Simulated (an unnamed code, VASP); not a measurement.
# Bi3Ru in VASP and in the unnamed code

```
Ru Bi
1.0
     5.17297    0.00000    0.00000
     0.00000    5.17297    0.00000
     0.00000    0.00000    5.17297
Ru Bi
1 3
Direct
  0.00000 0.00000 0.00000
  0.50000 0.00000 0.00000
  0.00000 0.50000 0.00000
  0.00000 0.00000 0.50000
```

Alike in both runs: task relaxation of cell and atoms; functional r2SCAN; k mesh 4 × 4 × 4; occupations fermi-dirac, width 0.0615 eV; no spin polarisation.

```csv
,VASP,unnamed code
version,VASP 6.6.1,unnamed code
potentials or method,"VASP PAW PBE potentials, release 64 (Ru_pv, Bi_d), cutoff 600 eV",PAW plane waves
valence electrons in the cell,59,61
```

```csv
,VASP,unnamed code,unnamed code less VASP
"gap on the k mesh at the Fermi level, each at its own relaxed structure (eV)",none,none,-
relaxed volume (Å³/atom),37.47,37.36,-0.112
relaxed cell length with the largest relative difference (Å),5.312,5.307,-0.0053
```

VASP's potentials were made for PBE, not for r2SCAN. A gap of «none» marks a metal or a gap that the smearing closes. VASP's potentials hold 59 valence electrons a cell and the unnamed code's 61, so a difference there can come from the potentials and not from the codes.

Neither program's run includes spin-orbit coupling.

Cost of the runs:

|  | VASP | unnamed code |
| --- | --- | --- |
| wall time | not given | 26 s |
| run on | 1 core | 1 thread |
| processor | AMD EPYC 9R45 (Zen 5) | Intel Xeon 6975P-C (Granite Rapids) |
| launch command | `mpirun -np 1 vasp_std > vasp.out` | `dft run input.yaml --threads 1 --pin off --max-ram 2560MiB --backend cpu --events-out ev --progress --plain --runs-dir out` |

Each run was timed once on a host shared with other jobs, which can slow it. The unnamed code's time covers its whole relaxation, of 5 steps. The unnamed code was a development build.
